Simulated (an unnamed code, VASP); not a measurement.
# Hg: VASP beside the unnamed code

```
CELL_PARAMETERS angstrom
5.16739 0.00000 0.00000
-2.58369 4.47509 0.00000
0.00000 0.00000 2.94457
ATOMIC_POSITIONS crystal
Hg 0.00000 0.00000 0.00000
Hg 0.33333 0.66667 0.50000
Hg 0.66667 0.33333 0.50000
```

Alike in both runs: functional LDA; k mesh 7 × 7 × 10; occupations fermi-dirac, width 0.1 eV; no spin polarisation.

The unnamed code relaxed the structure, and its values are those at the end. VASP's run is a single point on that final structure, the one shown.

|  | VASP | unnamed code |
| --- | --- | --- |
| version | VASP 6.6.1 | unnamed code |
| potentials or method | VASP PAW LDA potentials, release 64 (Hg) | plane waves (420 eV) with PAW, scalar-relativistic |
| plane-wave cutoff (eV) | 520 | 420 |
| valence electrons in the cell | 36 | 60 |

```tsv
	VASP	unnamed code	unnamed code less VASP
pressure (GPa)	0.6	0.0	-0.61
```

The unnamed code warns that its potentials were made for another functional, while VASP's fit it. LDA's correlation is that of Perdew and Zunger in VASP and of Perdew and Wang (1992) in the unnamed code. VASP's potentials hold 36 valence electrons a cell and the unnamed code's 60, so a difference there can come from the potentials and not from the codes.

Neither program's run includes spin-orbit coupling.
